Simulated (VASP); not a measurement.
# GaSbH2 in VASP: notebook

GaSbH2 is run at these levels: PBE+D3(BJ); tasks: single point.

All numbers are computed with VASP 6.6.1; they aren't measurements. Logs are shortened: lines on timing, memory, paths and dates and some standing lists are left out, and cuts for length are marked.

## 1. The cell of the first run

The cell holds a slab with vacuum, 4 atoms: a = 4.349 Å, b = 4.349 Å, c = 18.705 Å, α = 90.00°, β = 90.00°, γ = 120.00°.

## 2. Single point, PBE+D3(BJ)

Contents of INCAR:

```
SYSTEM = GaSbH2
PREC = Accurate
ENCUT = 400
EDIFF = 1E-6
ISMEAR = 0
SIGMA = 0.05
LREAL = .False.
LASPH = .True.
NELM = 120
ALGO = Normal
ISIF = 2
LWAVE = .False.
LCHARG = .False.
LDIPOL = .True.
IDIPOL = 3
DIPOL = 0.5 0.5 0.288
GGA = PE
IVDW = 12
NBANDS = 18
GGA_COMPAT = .False.
NELMDL = -8
```

Contents of KPOINTS:

```
regular mesh
0
Gamma
  6 6 1
  0 0 0
```

Contents of POSCAR:

```
GaSbH2
1.0
    4.3491655207      0.0000000000      0.0000000000
   -2.1745827604      3.7664878262      0.0000000000
    0.0000000000      0.0000000000     18.7051453226
Ga Sb H
1 1 2
Direct
    0.3333333333      0.6666666667      0.2515428371
    0.6666666667      0.3333333333      0.2138449037
    0.3374496503      0.6687261707      0.3440307579
   -0.3374496503      0.3312738293      0.3440307579
```

Potentials or basis: VASP PAW PBE potentials, release 64 (Ga_d, Sb, H).

Launch:

```sh
cat potpaw_PBE.64/Ga_d/POTCAR potpaw_PBE.64/Sb/POTCAR potpaw_PBE.64/H/POTCAR > POTCAR
mpirun -np 1 vasp_std > vasp.out
```

OUTCAR:

```text
SYSTEM = GaSbH2
   PREC = Accurate
   ENCUT = 400
   EDIFF = 1E-6
   ISMEAR = 0
   LREAL = .False.
   LASPH = .True.
   NELM = 120
   ISIF = 2
   GGA = PE
   IVDW = 12
   NELMDL = -8
 IVDW          = 12

 ion  position               nearest neighbor table
   1  0.333  0.667  0.252-   3 1.73   2 2.61   2 2.61   2 2.61
   2  0.667  0.333  0.214-   1 2.61   1 2.61   1 2.61
   3  0.337  0.669  0.344-   1 1.73
   4  0.663  0.331  0.344-

  LATTYP: Found a hexagonal cell.
 ALAT       =     4.3491655207
 C/A-ratio  =     4.3008584598

  Lattice vectors:

 A1 = (   4.3491655207,   0.0000000000,   0.0000000000)
 A2 = (  -2.1745827604,   3.7664878262,   0.0000000000)
 A3 = (   0.0000000000,   0.0000000000,  18.7051453226)

Analysis of symmetry for initial positions (statically):
=====================================================================
 Subroutine PRICEL returns:
 Original cell was already a primitive cell.

 Routine SETGRP: Setting up the symmetry group for a
 hexagonal supercell.

 Subroutine GETGRP returns: Found  2 space group operations
 (whereof  2 operations were pure point group operations)
 out of a pool of 24 trial point group operations.

The static configuration has the point symmetry C_1h.

Analysis of symmetry for dynamics (positions and initial velocities):
=====================================================================
 Subroutine PRICEL returns:
 Original cell was already a primitive cell.

 Routine SETGRP: Setting up the symmetry group for a
 hexagonal supercell.

 Subroutine GETGRP returns: Found  2 space group operations
 (whereof  2 operations were pure point group operations)
 out of a pool of 24 trial point group operations.

The dynamic configuration has the point symmetry C_1h.

 Subroutine INISYM returns: Found  2 space group operations
 (whereof  2 operations are pure point group operations),
 and found     1 'primitive' translations

----------------------------------------------------------------------------------------

                                     Primitive cell

  volume of cell :     306.4105

  direct lattice vectors                    reciprocal lattice vectors
     4.349165521  0.000000000  0.000000000     0.229929166  0.132749666  0.000000000
    -2.174582760  3.766487826  0.000000000     0.000000000  0.265499332  0.000000000
     0.000000000  0.000000000 18.705145323     0.000000000  0.000000000  0.053461226

  length of vectors
[... 80 lines left out ...]
   ISIF   =      2    stress and relaxation
   ISYM   =      2    0-nonsym 1-usesym 2-fastsym
   POTIM  = 0.5000    time-step for ionic-motion
   TEBEG  =    0.0;   TEEND  =   0.0 temperature during run
   PSTRESS=    0.0 pullay stress
   NELECT =      20.0000    total number of electrons
   NUPDOWN=      -1.0000    fix difference up-down
   EMIN   =  10.00;   EMAX   =-10.00  energy-range for DOS
   EFERMI =   0.00;   METHOD = LEGACY
   ISMEAR =     0;   SIGMA  =   0.05  broadening in eV -4-tet -1-fermi 0-gaus
   EFERMI_NEDOS =   21; number of points for ismear=-14 and -15
   IALGO  =     38    algorithm
   IMIX   =      4    mixing-type and parameters
     AMIX     =   0.40;   BMIX     =  1.00
     AMIX_MAG =   1.60;   BMIX_MAG =  1.00
  volume/ion in A,a.u.               =      76.60       516.94
  Fermi-wavevector in a.u.,A,eV,Ry     =   0.659149  1.245611  5.911425  0.434477
  Thomas-Fermi vector in A             =   1.731194
   LORBIT       =      0    0 simple, 1 ext, 2 COOP (PROOUT), +10 PAW based schemes
   GGA     = PE    functional components
   LHFCALC =     F    Hartree Fock is set to
   AEXX    =    0.0000 exact exchange contribution
   IVDW    =    12    specifies the selected vdW correction
   LEPSILON=     F    determine dielectric tensor
   LRPA    =     F    only Hartree local field effects (RPA)
 non-spin polarized calculation
 Gauss-broadening in eV      SIGMA  =   0.05
  energy-cutoff  :      400.00
  volume of cell :      306.41
 maximum number of plane-waves:      5595
   NGX = 15   NGY = 15   NGZ = 61

 number of electron      19.9999994 magnetization

 dipolmoment           0.000000      0.000000      0.142679 electrons x Angstroem

 Free energy of the ion-electron system (eV)
  ---------------------------------------------------
  ext. energy  EPLUGINS =         0.00000000
  ---------------------------------------------------
  free energy    TOTEN  =       -10.99018645 eV

  energy without entropy =      -10.98736796  energy(sigma->0) =      -10.98877720

 E-fermi :  -3.0617     XC(G=0):  -2.7058

 val. band max:       -3.0703002607   @ k =   0.0000   0.0000   0.0000
 cond. band min:      -2.7493975986   @ k =   0.1667   0.0000   0.0000
 fundamental gap:      0.3209026620
 Fermi energy:        -3.0617203311

 k-point     1 :       0.0000    0.0000    0.0000
  band No.  band energies     occupation
      1     -17.5549      2.00000
      2     -17.5547      2.00000
      3     -17.4428      2.00000
      4     -17.3893      2.00000
      5     -17.3890      2.00000
      6     -13.4766      2.00000
[... 250 lines left out ...]
      5     -17.3966      2.00000
      6     -11.7842      2.00000
[... 10 lines left out ...]
     17       3.9953      0.00000
     18       4.2125      0.00000

------------------------ aborting loop because EDIFF is reached ----------------------------------------

 vacuum level on the upper side and lower side of the slab       (xc-potential included)         0.757        -0.770

 Edisp (eV)   -0.40960

 E8    (eV) :    -0.1817

  FORCE on cell =-STRESS in cart. coord.  units (eV):
  Direction    XX          YY          ZZ          XY          YZ          ZX
  --------------------------------------------------------------------------------------
  -------------------------------------------------------------------------------------
  Total       2.63382     2.67057    -7.89124    -0.03183    -0.01867    -0.03234
  in kB      13.77187    13.96404   -41.26221    -0.16642    -0.09762    -0.16909
  external pressure =       -4.51 kB  Pullay stress =        0.00 kB

 VOLUME and BASIS-vectors are now :
 -----------------------------------------------------------------------------
  energy-cutoff  :      400.00
  volume of cell :      306.41
      direct lattice vectors                 reciprocal lattice vectors
     4.349165521  0.000000000  0.000000000     0.229929166  0.132749666  0.000000000
    -2.174582760  3.766487826  0.000000000     0.000000000  0.265499332  0.000000000
     0.000000000  0.000000000 18.705145323     0.000000000  0.000000000  0.053461226

 POSITION                                       TOTAL-FORCE (eV/Angst)
 -----------------------------------------------------------------------------------
     -0.00000      2.51099      4.70515         0.004280      0.002471      2.386013
      2.17458      1.25550      4.00000         0.010267      0.005927      1.488160
      0.01342      2.51875      6.43515        -0.025247     -0.014577     -1.428207
      2.16116      1.24774      6.43515         0.010701      0.006178     -2.445966
 -----------------------------------------------------------------------------------
    total drift:                                0.000117     -0.000207      0.000120

  FREE ENERGIE OF THE ION-ELECTRON SYSTEM (eV)
  ---------------------------------------------------
  free  energy   TOTEN  =       -11.3997887675 eV

  energy  without entropy=      -11.3969702779  energy(sigma->0) =      -11.39837952

 vacuum level on the upper side and lower side of the slab         2.541         0.953
```

OSZICAR:

```text
N       E                     dE             d eps       ncg     rms          rms(c)
DAV:   1     0.713733151029E+02    0.71373E+02   -0.70632E+03   548   0.687E+02
DAV:   2    -0.557017834836E+01   -0.76943E+02   -0.75340E+02   570   0.160E+02
DAV:   3    -0.115473088417E+02   -0.59771E+01   -0.59565E+01   598   0.495E+01
[... 18 lines left out ...]
DAV:  22    -0.109901681866E+02   -0.99441E-05   -0.49391E-07   426   0.225E-03    0.520E-04
DAV:  23    -0.109901834960E+02   -0.15309E-04   -0.16248E-06   382   0.227E-03    0.301E-04
DAV:  24    -0.109901848544E+02   -0.13585E-05   -0.75191E-08   418   0.100E-03    0.236E-04
DAV:  25    -0.109901861950E+02   -0.13405E-05   -0.75189E-08   396   0.758E-04    0.748E-05
DAV:  26    -0.109901864492E+02   -0.25429E-06   -0.55029E-09   440   0.491E-04
   1 F= -.11399789E+02 E0= -.11398380E+02  d E =-.281849E-02
```

stdout:

```text
POSCAR found type information on POSCAR GaSbH
 POSCAR found :  3 types and       4 ions
 scaLAPACK will be used
 LDA part: xc-table for (Slater+PW92), standard interpolation
 POSCAR, INCAR and KPOINTS ok, starting setup
 FFT: planning ... GRIDC
 FFT: planning ... GRID_SOFT
 FFT: planning ... GRID
 WAVECAR not read
 entering main loop
```

It took 68 s on 1 thread of AMD EPYC 7R13 (Zen 3), shared host; peak memory 0.29 GiB.

Results:

* Free energy: -11.3998 eV
* Largest force: 2.446 eV/Å
* Dispersion energy per atom: -0.102 eV

Forces on the atoms (eV/Å):
```
Ga   0.004  0.002  2.386
Sb   0.010  0.006  1.488
H   -0.025 -0.015 -1.428
H    0.011  0.006 -2.446
```

Caveat: spin-orbit coupling is left out, which moves the levels of the heavy elements.

## 3. Single point, PBE+D3(BJ)

Contents of INCAR:

```
SYSTEM = GaSbH2
ALGO     = Normal         ! electronic algorithm
DIPOL    = 0.5 0.5 0.280
EDIFF    = 1E-6           ! SCF threshold, eV
ENCUT    = 400            ! plane-wave cutoff, eV
GGA      = PE             ! functional
GGA_COMPAT= .FALSE.      
IDIPOL   = 3            
ISIF     = 2              ! what is computed and relaxed
ISMEAR   = 0              ! smearing method
IVDW     = 12             ! dispersion correction
LASPH    = .TRUE.         ! aspherical terms in the spheres
LCHARG   = .FALSE.        ! write CHGCAR
LDIPOL   = .TRUE.       
LREAL    = .FALSE.        ! projectors in reciprocal space
LWAVE    = .FALSE.        ! write WAVECAR
NBANDS   = 18             ! bands
NELM     = 120            ! most SCF steps
NELMDL   = -8           
PREC     = Accurate       ! precision mode
SIGMA    = 0.05           ! smearing width, eV
```

Contents of KPOINTS:

```
k-points
0
G
  6 6 1
  0 0 0
```

Changes to POSCAR since step 2:

```diff
@@ -10,3 +10,3 @@
     0.6666666667      0.3333333333      0.2138449037
-    0.3374496503      0.6687261707      0.3440307579
-   -0.3374496503      0.3312738293      0.3440307579
+    0.3374496503      0.6687261707      0.3269231656
+   -0.3374496503      0.3312738293      0.3269231656
```

Potentials or basis: VASP PAW PBE potentials, release 64 (Ga_d, Sb, H).

Launch:

```sh
cat potpaw_PBE.64/Ga_d/POTCAR potpaw_PBE.64/Sb/POTCAR potpaw_PBE.64/H/POTCAR > POTCAR
mpirun -np 1 vasp_std > vasp.out
```

Run time: 65 s. Hardware: 1 thread of AMD EPYC 7R13 (Zen 3), shared host; peak memory 0.29 GiB.

Results (log left out):

```yaml
Free_energy: -12.1769 eV
Largest_force: 2.699 eV/Å
Band_gap_on_the_k_mesh: 0.83 eV, direct
Dispersion_energy_per_atom: -0.101 eV
```

Forces on the atoms (eV/Å):
```
Ga  -0.031 -0.018 -2.043
Sb   0.004  0.002  1.636
H    0.002  0.001  2.699
H    0.025  0.014 -2.292
```

Levels at points of the mesh, in eV from the valence-band top:
```tsv
k point	band 8	band 9	band 10	band 11	band 12	band 13
(0.00, 0.00, 0.00)	-1.43	0.00	0.00	0.83	2.95	4.25
(0.50, 0.00, 0.00)	-2.82	-1.60	-1.32	1.65	2.91	4.85
(0.00, 0.50, 0.00)	-2.79	-1.63	-1.32	1.66	2.89	4.87
```

Caveat: spin-orbit coupling is left out, which moves the levels of the heavy elements.
